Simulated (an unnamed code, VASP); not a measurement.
## Two plane-wave programs on NaHF2

The input INCAR:

```
SYSTEM = NaHF2
  ALGO = Normal
  EDIFF = 1E-6
  ENCUT = 520
  GGA = CA
  ISIF = 2
  ISMEAR = -1
  LASPH = .TRUE.
  LCHARG = .TRUE.
  LELF = .TRUE.
  LREAL = .FALSE.
  LVHAR = .TRUE.
  LWAVE = .FALSE.
  NBANDS = 19
  NELM = 100
  PREC = Accurate
  SIGMA = 0.03
```

Contents of KPOINTS:

```
k-points
0
G
  7 7 7
  0 0 0
```

The input POSCAR:

```
NaHF2
1.0
    1.6972920983      0.9799320498      4.5708320076
   -1.6972920983      0.9799320498      4.5708320076
    0.0000000000     -1.9598640997      4.5708320076
Na H F
1 1 2
Direct
    0.0000000000      0.0000000000      0.0000000000
    0.5041459410      0.5041459410      0.5041459410
    0.5787728790      0.5787728790      0.5787728790
    0.4170811800      0.4170811800      0.4170811800
```

Input for the unnamed code:

```yaml
crystal:
  lattice:
    - [1.6972920983, 0.9799320498, 4.5708320076]
    - [-1.6972920983, 0.9799320498, 4.5708320076]
    - [0.0, -1.9598640997, 4.5708320076]
  atoms:
    - { symbol: Na, position: [0.0, 0.0, 0.0] }
    - { symbol: H, position: [0.504145941, 0.504145941, 0.504145941] }
    - { symbol: F, position: [0.578772879, 0.578772879, 0.578772879] }
    - { symbol: F, position: [0.41708118, 0.41708118, 0.41708118] }
kpoints:
  mp_grid: { grid: [7, 7, 7] }
scf:
  occupations: { method: fermi_dirac, width: 0.03 }
hamiltonian:
  xc: lda
  pseudopotentials: { kind: paw }
output:
  forces: true
  stress: true
  eigenvalues: true
  populations: true
```

Change from the starting cell: shortest bond scaled by 0.9, PAW files.

Alike in both runs: task single point; functional LDA; k mesh 7 × 7 × 7; occupations fermi-dirac, width 0.03 eV; no spin polarisation.

|  | VASP | unnamed code |
| --- | --- | --- |
| version | VASP 6.6.1 | unnamed code |
| potentials or method | VASP PAW LDA potentials, release 64 (Na_pv, H, F) | PAW with the unnamed code's default frozen-core files, scalar-relativistic |
| plane-wave cutoff (eV) | 520 | 420 |
| valence electrons in the cell | 22 | 24 |

The unnamed code gave:

| Property | Result |
| --- | --- |
| gap on the k mesh at the Fermi level (eV) | 6.60 |
| pressure (GPa) | 1.2 |
| traceless stress, the component that is largest in VASP (GPa) | 6.06 |
| rms of the force components (eV/Å) | 0.796 |

Q: What did VASP give for the same quantities?

A: gap on the k mesh at the Fermi level (eV): 6.57; pressure (GPa): 1.2; traceless stress, the component that is largest in VASP (GPa): 6.66; rms of the force components (eV/Å): 0.846.

LDA's correlation is that of Perdew and Zunger in VASP and of Perdew and Wang (1992) in the unnamed code. Atom by atom the forces differ by 0.051 eV/Å (rms over components). VASP's potentials hold 22 valence electrons a cell and the unnamed code's 24, so a difference there can come from the potentials and not from the codes.

Cost of the runs:

- unnamed code: 1 s of wall time on 1 thread of an AMD EPYC 9R45 (Zen 5), started by `dft run input.yaml --threads 1 --pin off --max-ram 3072MiB --backend cpu --events-out ev --progress --plain --runs-dir out`.

Each time is that of a single run on a shared host, so it is rough. A time includes anything else that the run computed. The unnamed code was a development build.
